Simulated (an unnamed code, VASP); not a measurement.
# Two plane-wave programs on MoS2

File INCAR:

```
SYSTEM = MoS2
ALGO = Normal
EDIFF = 1E-7
ENCUT = 520
GGA = PE
ISIF = 2
ISMEAR = 0
ISPIN = 2
LASPH = .True.
LCHARG = .False.
LMAXMIX = 4
LORBIT = 11
LREAL = .False.
LWAVE = .False.
MAGMOM = 1 0 0
NBANDS = 24
NELM = 150
PREC = Accurate
SIGMA = 0.1
```

The input KPOINTS:

```
k-points
0
Gamma
  1 6 6
  0 0 0
```

Contents of POSCAR:

```
MoS2
1.0
   17.2808506800      0.0000000000      0.0000000000
    0.0000000000      1.6081342600      2.7382482800
    0.0000000000     -1.6081342600      2.7382482800
Mo S
1 2
Direct
    0.0000000000      0.0779682100      0.0779682100
    0.0714469000      0.2943492300      0.2943492300
    0.9285531000      0.2943492300      0.2943492300
```

Input for the unnamed code:

```yaml
crystal:
  lattice:
    - [17.28085068, 0.0, 0.0]
    - [0.0, 1.60813426, 2.73824828]
    - [0.0, -1.60813426, 2.73824828]
  atoms:
    - { symbol: Mo, position: [0.0, 0.07796821, 0.07796821], spin: 1.0 }
    - { symbol: S, position: [0.0714469, 0.29434923, 0.29434923] }
    - { symbol: S, position: [0.9285531, 0.29434923, 0.29434923] }
basis:
  ecutwfc: 420
kpoints:
  mp_grid: { grid: [1, 6, 6] }
hamiltonian:
  xc: pbe
scf:
  occupations: { method: gaussian, width: 0.1 }
  lower_state_search: "off"
output:
  forces: true
  stress: true
  eigenvalues: true
  populations: true
magnetization:
  spin_polarized: true
```

Alike in both runs: task single point; functional PBE; k mesh 1 × 6 × 6; occupations gaussian, width 0.1 eV; collinear spin.

|  | VASP | unnamed code |
| --- | --- | --- |
| version | VASP 6.6.1 | unnamed code |
| potentials or method | VASP PAW PBE potentials, release 64 (Mo_sv, S) | scalar-relativistic, plane waves, PAW |
| plane-wave cutoff (eV) | 520 | 420 |
| valence electrons in the cell | 26 | 26 |

VASP gave:

| Property | Result |
| --- | --- |
| gap on the k mesh at the Fermi level (eV) | none |
| rms of the force components (eV/Å) | 17.931 |
| net moment per atom (μB) | 0.00 |

Task: What did the unnamed code give for the same quantities?

Result: gap on the k mesh at the Fermi level (eV): none; rms of the force components (eV/Å): 18.002; net moment per atom (μB): 0.00.

Atom by atom the forces differ by 0.072 eV/Å (rms over components). A gap of «none» marks a metal or a gap that the smearing closes. With one functional, cell and mesh, what is left measures potentials, basis and numerics. The unnamed code's warnings: seeded moment not kept.

The k mesh is coarse, so the values compare programs but aren't converged.

How long it took:

- unnamed code: 17 s of wall time on 1 thread of an Intel Xeon at 2.7 GHz, started by `dft run input.yaml --threads 1 --pin off --max-ram 2560MiB --backend cpu --events-out ev --progress --plain --runs-dir out`.

Each run was timed once on a host shared with other jobs, which can slow it. A run may also have computed things that aren't shown. The unnamed code was a development build.
